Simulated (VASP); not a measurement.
# Si2Ge (P-3m1) in VASP: a series of runs

Aim: see how the results for Si2Ge move with the level of theory and the settings. Levels: PBE, r2SCAN. Tasks: single point.

Program: VASP 6.6.1. These are calculated values, not measurements. Logs are shortened: lines on timing, memory, paths and dates and some standing lists are left out, and cuts for length are marked.

### 1 The cell of the first run

The structure is trigonal, space group P-3m1 (No. 164). Conventional cell: a = 3.899 Å, b = 3.899 Å, c = 9.542 Å, α = 90.00°, β = 90.00°, γ = 120.00°. Within 3.1 Å of Si (site symmetry 3m) lie 4 Si at 2.35 to 2.38 Å. Within 3.1 Å of Si (site symmetry 3m) lie 1 Si at 2.35 Å and 3 Ge at 2.39 Å. Within 3.2 Å of Ge (site symmetry 3m) lie 3 Si at 2.39 Å and 1 Ge at 2.46 Å.

### 2 Single point, PBE

File INCAR:

```
PREC = Accurate
ENCUT = 520
EDIFF = 1E-7
ISMEAR = -1
SIGMA = 0.02
LREAL = F
LASPH = T
NELM = 100
ALGO = Normal
ISIF = 2
LWAVE = F
LCHARG = F
GGA = PE
NBANDS = 31
```

File KPOINTS:

```
Automatic mesh
0
Gamma
  12 12 4
```

File POSCAR:

```
Si2Ge
1.0
    3.8989921695      0.0000000000      0.0000000000
   -1.9494960847      3.3766262679      0.0000000000
    0.0000000000      0.0000000000      9.5421657084
Si Ge
4 2
Direct
    0.6666666667      0.3333333333      0.5401940173
    0.3333333333      0.6666666667      0.2131019904
    0.3333333333      0.6666666667      0.4598059827
    0.6666666667      0.3333333333      0.7868980096
    0.0000000000      0.0000000000      0.8713401613
    0.0000000000      0.0000000000      0.1286598387
```

Potentials or basis: VASP PAW PBE potentials, release 64 (Si, Ge_d).

Command:

```sh
cat potpaw_PBE.64/Si/POTCAR potpaw_PBE.64/Ge_d/POTCAR > POTCAR
mpirun -np 1 vasp_std > vasp.out
```

OUTCAR:

```text
PREC = Accurate
   ENCUT = 520
   EDIFF = 1E-7
   ISMEAR = -1
   LREAL = F
   LASPH = T
   NELM = 100
   ISIF = 2
   GGA = PE

 ion  position               nearest neighbor table
   1  0.667  0.333  0.540-   4 2.35   3 2.38   3 2.38   3 2.38
   2  0.333  0.667  0.213-   3 2.35   6 2.39   6 2.39   6 2.39
   3  0.333  0.667  0.460-   2 2.35   1 2.38   1 2.38   1 2.38
   4  0.667  0.333  0.787-   1 2.35   5 2.39   5 2.39   5 2.39
   5  0.000  0.000  0.871-   4 2.39   4 2.39   4 2.39   6 2.46
   6  0.000  0.000  0.129-   2 2.39   2 2.39   2 2.39   5 2.46

  LATTYP: Found a hexagonal cell.
 ALAT       =     3.8989921695
 C/A-ratio  =     2.4473415933

  Lattice vectors:

 A1 = (   3.8989921695,   0.0000000000,   0.0000000000)
 A2 = (  -1.9494960847,   3.3766262679,   0.0000000000)
 A3 = (   0.0000000000,   0.0000000000,   9.5421657084)

Analysis of symmetry for initial positions (statically):
=====================================================================
 Subroutine PRICEL returns:
 Original cell was already a primitive cell.

 Routine SETGRP: Setting up the symmetry group for a
 hexagonal supercell.

 Subroutine GETGRP returns: Found 12 space group operations
 (whereof 12 operations were pure point group operations)
 out of a pool of 24 trial point group operations.

The static configuration has the point symmetry D_3d.

Analysis of symmetry for dynamics (positions and initial velocities):
=====================================================================
 Subroutine PRICEL returns:
 Original cell was already a primitive cell.

 Routine SETGRP: Setting up the symmetry group for a
 hexagonal supercell.

 Subroutine GETGRP returns: Found 12 space group operations
 (whereof 12 operations were pure point group operations)
 out of a pool of 24 trial point group operations.

The dynamic configuration has the point symmetry D_3d.

 Subroutine INISYM returns: Found 12 space group operations
 (whereof 12 operations are pure point group operations),
 and found     1 'primitive' translations

----------------------------------------------------------------------------------------

                                     Primitive cell

  volume of cell :     125.6268

  direct lattice vectors                    reciprocal lattice vectors
     3.898992170  0.000000000  0.000000000     0.256476535  0.148076796  0.000000000
    -1.949496085  3.376626268  0.000000000     0.000000000  0.296153593  0.000000000
     0.000000000  0.000000000  9.542165708     0.000000000  0.000000000  0.104798012

  length of vectors
     3.898992170  3.898992169  9.542165708     0.296153593  0.296153593  0.104798012

  position of ions in fractional coordinates (direct lattice)
     0.666666667  0.333333333  0.540194017
     0.333333333  0.666666667  0.213101990
     0.333333333  0.666666667  0.459805983
     0.666666667  0.333333333  0.786898010
     0.000000000  0.000000000  0.871340161
     0.000000000  0.000000000  0.128659839

  ion indices of the primitive-cell ions
   primitive index   ion index
                 1           1
                 2           2
                 3           3
                 4           4
                 5           5
                 6           6

----------------------------------------------------------------------------------------

 KPOINTS: Automatic mesh

Automatic generation of k-mesh.
 Grid dimensions read from file:
 generate k-points for:   12   12    4

 Generating k-lattice:

  Cartesian coordinates                     Fractional coordinates (reciprocal lattice)
     0.021373045  0.012339733  0.000000000     0.083333333  0.000000000  0.000000000
     0.000000000  0.024679466  0.000000000     0.000000000  0.083333333  0.000000000
     0.000000000  0.000000000  0.026199503     0.000000000  0.000000000  0.250000000

  Length of vectors
     0.024679466  0.024679466  0.026199503

  Shift w.r.t. Gamma in fractional coordinates (k-lattice)
     0.000000000  0.000000000  0.000000000

 Subroutine IBZKPT returns following result:
 ===========================================

 Found     69 irreducible k-points:

 Following reciprocal coordinates:
            Coordinates               Weight
  0.000000  0.000000  0.000000      1.000000
  0.083333  0.000000  0.000000      6.000000
  0.166667  0.000000  0.000000      6.000000
  0.250000  0.000000  0.000000      6.000000
  0.333333  0.000000  0.000000      6.000000
  0.416667  0.000000  0.000000      6.000000
[... 16 lines left out ...]
  0.166667  0.000000  0.250000      6.000000
  0.000000  0.166667  0.250000      6.000000
 [... further k-points ...]
   k-points           NKPTS =     69   k-points in BZ     NKDIM =     69   number of bands    NBANDS=     31
   number of dos      NEDOS =    301   number of ions     NIONS =      6
   total plane-waves  NPLWV =  64800
   dimension x,y,z NGX =    30 NGY =   30 NGZ =   72
   dimension x,y,z NGXF=    60 NGYF=   60 NGZF=  144
   ions per type =               4   2
   NGX,Y,Z   is equivalent  to a cutoff of  12.79, 12.79, 12.54 a.u.
   NGXF,Y,Z  is equivalent  to a cutoff of  25.58, 25.58, 25.09 a.u.
 SYSTEM =  unknown system
   PREC   = accura    normal or accurate (medium, high low for compatibility)
   ISTART =      0    job   : 0-new  1-cont  2-samecut
   ICHARG =      2    charge: 1-file 2-atom 10-const
   ISPIN  =      1    spin polarized calculation?
   LNONCOLLINEAR =      F non collinear calculations
   LSORBIT =      F    spin-orbit coupling
   LASPH  =      T    aspherical Exc in radial PAW
   ENCUT  =  520.0 eV  38.22 Ry    6.18 a.u.   7.25  7.25 17.74*2*pi/ulx,y,z
   NELM   =    100;   NELMIN=  2; NELMDL= -5     # of ELM steps
   EDIFF  = 0.1E-06   stopping-criterion for ELM
   LREAL  =      F    real-space projection
   EDIFFG = 0.1E-05   stopping-criterion for IOM
   NSW    =      0    number of steps for IOM
   IBRION =     -1    ionic relax: 0-MD 1-quasi-New 2-CG
   NFREE  =      0    steps in history (QN), initial steepest desc. (CG)
   ISIF   =      2    stress and relaxation
   ISYM   =      2    0-nonsym 1-usesym 2-fastsym
   POTIM  = 0.5000    time-step for ionic-motion
   TEBEG  =    0.0;   TEEND  =   0.0 temperature during run
   PSTRESS=    0.0 pullay stress
   NELECT =      44.0000    total number of electrons
   NUPDOWN=      -1.0000    fix difference up-down
   EMIN   =  10.00;   EMAX   =-10.00  energy-range for DOS
   EFERMI =   0.00;   METHOD = LEGACY
   ISMEAR =    -1;   SIGMA  =   0.02  broadening in eV -4-tet -1-fermi 0-gaus
   EFERMI_NEDOS =   21; number of points for ismear=-14 and -15
   IALGO  =     38    algorithm
   IMIX   =      4    mixing-type and parameters
     AMIX     =   0.40;   BMIX     =  1.00
     AMIX_MAG =   1.60;   BMIX_MAG =  1.00
  volume/ion in A,a.u.               =      20.94       141.30
  Fermi-wavevector in a.u.,A,eV,Ry     =   1.153980  2.180706 18.118468  1.331670
  Thomas-Fermi vector in A             =   2.290620
   LORBIT       =      0    0 simple, 1 ext, 2 COOP (PROOUT), +10 PAW based schemes
   GGA     = PE    functional components
   LHFCALC =     F    Hartree Fock is set to
   AEXX    =    0.0000 exact exchange contribution
   IVDW    =     0    specifies the selected vdW correction
   LEPSILON=     F    determine dielectric tensor
   LRPA    =     F    only Hartree local field effects (RPA)
 non-spin polarized calculation
  energy-cutoff  :      520.00
  volume of cell :      125.63
 maximum number of plane-waves:      3432
 NGX is ok and might be reduce to    30
   NGX = 15   NGY = 15   NGZ = 35

 number of electron      43.9999981 magnetization

 Free energy of the ion-electron system (eV)
  ---------------------------------------------------
  ext. energy  EPLUGINS =         0.00000000
  ---------------------------------------------------
  free energy    TOTEN  =       -30.62520981 eV

  energy without entropy =      -30.62520981  energy(sigma->0) =      -30.62520981

 E-fermi :   5.7981     XC(G=0):  -9.5908

 val. band max:        5.5162347610   @ k =   0.0000   0.0000   0.0000
 cond. band min:       6.1009565764   @ k =   0.0000   0.4167   0.2500
 fundamental gap:      0.5847218154
 Fermi energy:         5.7981022392

 k-point     1 :       0.0000    0.0000    0.0000
  band No.  band energies     occupation
      1     -18.9114      2.00000
      2     -18.8220      2.00000
      3     -18.8220      2.00000
      4     -18.7848      2.00000
      5     -18.7848      2.00000
      6     -18.7680      2.00000
[... 23 lines left out ...]
     30       8.9381      0.00000
     31       9.2675      0.00000

 k-point     2 :       0.0833    0.0000    0.0000
  band No.  band energies     occupation
      1     -18.9111      2.00000
      2     -18.8223      2.00000
      3     -18.8220      2.00000
      4     -18.7849      2.00000
      5     -18.7841      2.00000
      6     -18.7681      2.00000
[... 23 lines left out ...]
     30       9.0861      0.00000
     31       9.2933      0.00000

 k-point     3 :       0.1667    0.0000    0.0000
  band No.  band energies     occupation
      1     -18.9102      2.00000
      2     -18.8233      2.00000
      3     -18.8221      2.00000
      4     -18.7853      2.00000
      5     -18.7824      2.00000
      6     -18.7683      2.00000
[... 23 lines left out ...]
     30       9.6478      0.00000
     31      10.0063      0.00000

 k-point     4 :       0.2500    0.0000    0.0000
  band No.  band energies     occupation
      1     -18.9090      2.00000
      2     -18.8245      2.00000
      3     -18.8223      2.00000
      4     -18.7858      2.00000
      5     -18.7799      2.00000
      6     -18.7686      2.00000
[... 635 lines left out ...]
     30       9.1415      0.00000
     31       9.3776      0.00000

 k-point    23 :       0.1667    0.0000    0.2500
  band No.  band energies     occupation
      1     -18.9102      2.00000
      2     -18.8232      2.00000
      3     -18.8221      2.00000
      4     -18.7853      2.00000
      5     -18.7824      2.00000
      6     -18.7683      2.00000
[... 23 lines left out ...]
     30       9.7183      0.00000
     31       9.7854      0.00000

 k-point    24 :       0.0000    0.1667    0.2500
  band No.  band energies     occupation
      1     -18.9102      2.00000
      2     -18.8232      2.00000
      3     -18.8221      2.00000
      4     -18.7853      2.00000
      5     -18.7824      2.00000
      6     -18.7683      2.00000
[... 23 lines left out ...]
     30       9.8299      0.00000
     31      10.2021      0.00000

 [... further k-points ...]
[... 5 lines left out ...]
  --------------------------------------------------------------------------------------
  -------------------------------------------------------------------------------------
  Total        1.4755397      1.4755397      1.4671552      0.0000000      0.0000000      0.0000000
  in kB       18.8182473     18.8182473     18.7113154      0.0000000      0.0000000      0.0000000
  external PRESSURE =      18.7826034 kB  Pullay stress =       0.0000000 kB

 VOLUME and BASIS-vectors are now :
 -----------------------------------------------------------------------------
  energy-cutoff  :      520.00
  volume of cell :      125.63
      direct lattice vectors                 reciprocal lattice vectors
     3.898992170  0.000000000  0.000000000     0.256476535  0.148076796  0.000000000
    -1.949496085  3.376626268  0.000000000     0.000000000  0.296153593  0.000000000
     0.000000000  0.000000000  9.542165708     0.000000000  0.000000000  0.104798012

 POSITION                                       TOTAL-FORCE (eV/Angst)
 -----------------------------------------------------------------------------------
      1.94950      1.12554      5.15462        -0.000000     -0.000000     -0.012171
     -0.00000      2.25108      2.03345        -0.000000      0.000000      0.082571
     -0.00000      2.25108      4.38754        -0.000000      0.000000      0.012171
      1.94950      1.12554      7.50871         0.000000     -0.000000     -0.082571
      0.00000      0.00000      8.31447        -0.000000     -0.000000     -0.051115
      0.00000      0.00000      1.22769         0.000000      0.000000      0.051115
 -----------------------------------------------------------------------------------
    total drift:                                0.000000      0.000000      0.000000

  FREE ENERGIE OF THE ION-ELECTRON SYSTEM (eV)
  ---------------------------------------------------
  free  energy   TOTEN  =       -30.6252098136 eV

  energy  without entropy=      -30.6252098100  energy(sigma->0) =      -30.62520981
```

Run time: 2.4 min. Hardware: 1 thread of AMD EPYC 9R45 (Zen 5), shared host; peak memory 0.35 GiB.

What came out:

```
Free energy            : -30.6252 eV
Pressure               : 1.9 GPa
Largest force          : 0.083 eV/Å
Band gap on the k mesh : 0.58 eV (least direct gap 1.25 eV)
```

Forces on the atoms (eV/Å):
```
Si   0.000  0.000 -0.012
Si   0.000  0.000  0.083
Si   0.000  0.000  0.012
Si   0.000  0.000 -0.083
Ge   0.000  0.000 -0.051
Ge   0.000  0.000  0.051
```

Levels at points of the mesh, in eV from the valence-band top:
| k point | band 18 | band 19 | band 20 | band 21 | band 22 | band 23 | band 24 | band 25 | band 26 | band 27 |
| --- | --- | --- | --- | --- | --- | --- | --- | --- | --- | --- |
| (0.00, 0.00, 0.00) | -0.98 | -0.98 | -0.04 | 0.00 | 0.00 | 1.25 | 1.33 | 2.17 | 2.49 | 2.49 |
| (0.50, 0.00, 0.00) | -2.98 | -2.96 | -2.78 | -1.89 | -1.83 | 0.70 | 0.71 | 1.90 | 2.03 | 3.90 |
| (0.00, 0.00, 0.50) | -1.33 | -0.57 | -0.57 | -0.39 | -0.39 | 1.05 | 1.90 | 1.93 | 2.95 | 2.95 |
| (0.50, 0.00, 0.50) | -3.66 | -2.73 | -2.57 | -1.29 | -1.28 | 0.91 | 1.02 | 1.20 | 2.66 | 2.88 |

### 3 Single point, PBE

This run uses another cell than the first one, of 21.44 Å³/atom.

File INCAR:

```
PREC = Accurate
ENCUT = 520
EDIFF = 1E-7
ISMEAR = -1
SIGMA = 0.02
LREAL = False
LASPH = True
NELM = 100
ALGO = Normal
ISIF = 2
LWAVE = False
LCHARG = True
GGA = PE
LELF = True
LVHAR = True
NBANDS = 31
```

KPOINTS is that of step 2.

File POSCAR:

```
Si2Ge
1.0
    3.9299353532      0.0000000000      0.0000000000
   -1.9649676766      3.4034238511      0.0000000000
    0.0000000000      0.0000000000      9.6190955580
Si Ge
4 2
Direct
    0.6666666667      0.3333333333      0.5398362569
    0.3333333333      0.6666666667      0.2141767802
    0.3333333333      0.6666666667      0.4601637431
    0.6666666667      0.3333333333      0.7858232198
    0.0000000000      0.0000000000      0.8707128611
    0.0000000000      0.0000000000      0.1292871389
```

Potentials or basis: VASP PAW PBE potentials, release 64 (Si, Ge_d).

Command:

```sh
cat potpaw_PBE.64/Si/POTCAR potpaw_PBE.64/Ge_d/POTCAR > POTCAR
mpirun -np 1 vasp_std > vasp.out
```

It took 2.5 min on 1 thread of AMD EPYC 9R45 (Zen 5), shared host; peak memory 0.35 GiB.

The run converged. Its results:

* Free energy: -30.6434 eV
* Pressure: -0.1 GPa
* Largest force: 0.004 eV/Å
* Band gap on the k mesh: 0.61 eV (least direct gap 1.15 eV)

Forces in eV/Å, atoms in the order of the input:
```
Si   0.000  0.000  0.001
Si   0.000  0.000 -0.001
Si   0.000  0.000 -0.001
Si   0.000  0.000  0.001
Ge   0.000  0.000 -0.004
Ge   0.000  0.000  0.004
```

Levels at points of the mesh, in eV from the valence-band top:
```tsv
k point	band 20	band 21	band 22	band 23	band 24	band 25
(0.00, 0.00, 0.00)	-0.05	0.00	0.00	1.15	1.26	1.91
(0.50, 0.00, 0.00)	-2.71	-1.84	-1.79	0.73	0.74	1.89
(0.00, 0.00, 0.50)	-0.55	-0.38	-0.38	0.96	1.79	1.85
(0.50, 0.00, 0.50)	-2.49	-1.26	-1.26	0.91	0.94	1.24
```

A k mesh can miss the band edges.

### 4 Single point, r2SCAN

File POSCAR:

```
Si2Ge
1.0
    3.8989921695      0.0000000000      0.0000000000
   -1.9494960847      3.3766262679      0.0000000000
    0.0000000000      0.0000000000      9.5421657084
Si Ge
4 2
Direct
    0.6666666667      0.3333333333      0.5401940173
    0.3333333333      0.6666666667      0.2131019904
    0.3333333333      0.6666666667      0.4598059827
    0.6666666667      0.3333333333      0.7868980096
    0.0000000000      0.0000000000      0.8713401613
    0.0000000000      0.0000000000      0.1286598387
```

File INCAR.step1:

```
SYSTEM = Si2Ge
ALGO     = Normal         ! electronic algorithm
EDIFF    = 1E-4           ! SCF threshold, eV
ENCUT    = 520            ! plane-wave cutoff, eV
GGA      = PE             ! functional
ISMEAR   = -1             ! smearing method
LASPH    = .TRUE.         ! aspherical terms in the spheres
LCHARG   = .FALSE.        ! write CHGCAR
LREAL    = .FALSE.        ! projectors in reciprocal space
LWAVE    = .TRUE.         ! write WAVECAR
NBANDS   = 31             ! bands
NELM     = 80             ! most SCF steps
PREC     = Accurate       ! precision mode
SIGMA    = 0.02           ! smearing width, eV
```

File INCAR.step2:

```
SYSTEM = Si2Ge
ALGO     = Normal         ! electronic algorithm
EDIFF    = 1E-6           ! SCF threshold, eV
ENCUT    = 520            ! plane-wave cutoff, eV
ISIF     = 2              ! what is computed and relaxed
ISMEAR   = -1             ! smearing method
ISTART   = 1            
LASPH    = .TRUE.         ! aspherical terms in the spheres
LCHARG   = .TRUE.         ! write CHGCAR
LELF     = .TRUE.         ! ELF
LMIXTAU  = .TRUE.       
LREAL    = .FALSE.        ! projectors in reciprocal space
LVHAR    = .TRUE.       
LWAVE    = .FALSE.        ! write WAVECAR
METAGGA  = R2SCAN         ! meta-GGA
NBANDS   = 31             ! bands
NELM     = 80             ! most SCF steps
PREC     = Accurate       ! precision mode
SIGMA    = 0.02           ! smearing width, eV
```

File KPOINTS:

```
k-points
0
G
  12 12 4
  0 0 0
```

Command:

```sh
cat potpaw_PBE.64/Si/POTCAR potpaw_PBE.64/Ge_d/POTCAR > POTCAR
cp INCAR.step1 INCAR
mpirun -np 1 vasp_std > vasp.out
cp INCAR.step2 INCAR
mpirun -np 1 vasp_std > vasp.out
```

Run time: 8.8 min. Hardware: 1 thread of AMD EPYC 9R45 (Zen 5), shared host; peak memory 0.37 GiB.

The run converged. Its results:

* Free energy: -62.7872 eV
* Pressure: -0.1 GPa
* Largest force: 0.017 eV/Å
* Band gap on the k mesh: 0.78 eV (least direct gap 1.56 eV)

Forces on the atoms (eV/Å):
```
Si   0.000  0.000  0.001
Si   0.000  0.000  0.017
Si   0.000  0.000 -0.001
Si   0.000  0.000 -0.017
Ge   0.000  0.000 -0.016
Ge   0.000  0.000  0.016
```

Levels at points of the mesh, in eV from the valence-band top:
| k point | band 19 | band 20 | band 21 | band 22 | band 23 | band 24 | band 25 | band 26 |
| --- | --- | --- | --- | --- | --- | --- | --- | --- |
| (0.00, 0.00, 0.00) | -1.04 | -0.04 | 0.00 | 0.00 | 1.56 | 1.65 | 2.67 | 2.67 |
| (0.50, 0.00, 0.00) | -3.10 | -2.89 | -2.00 | -1.93 | 0.91 | 0.92 | 2.16 | 2.30 |
| (0.00, 0.00, 0.50) | -0.61 | -0.61 | -0.41 | -0.41 | 1.36 | 2.22 | 2.25 | 3.17 |
| (0.50, 0.00, 0.50) | -2.88 | -2.71 | -1.37 | -1.36 | 1.12 | 1.33 | 1.43 | 2.93 |

Caveat: the PAW data sets were made with another functional, which shifts forces and pressure a little. A k mesh can miss the band edges.

### 5 Overview

```csv
level,cell,gap on the mesh (eV),pressure (GPa),largest force (eV/Å)
PBE,"a = 3.899, b = 3.899, c = 9.542 Å, angles 90.0, 90.0, 120.0°, 6 atoms, atomic positions A",0.58,1.9,0.08
PBE,"a = 3.930, b = 3.930, c = 9.619 Å, angles 90.0, 90.0, 120.0°, 6 atoms, atomic positions B",0.61,-0.1,-
r2SCAN,"a = 3.899, b = 3.899, c = 9.542 Å, angles 90.0, 90.0, 120.0°, 6 atoms, atomic positions A",0.78,-0.1,0.02
```

Alike in all rows: task single point; potentials or basis VASP PAW PBE potentials, release 64 (Si, Ge_d); no spin polarisation; k mesh 12 × 12 × 4; cutoff (eV) 520; smearing fermi-dirac 0.02 eV.

Caveats: the PAW data sets were made with another functional, which shifts forces and pressure a little (at least some runs).

Total energies depend on the potentials used, so only differences within one code and one set of settings carry meaning.
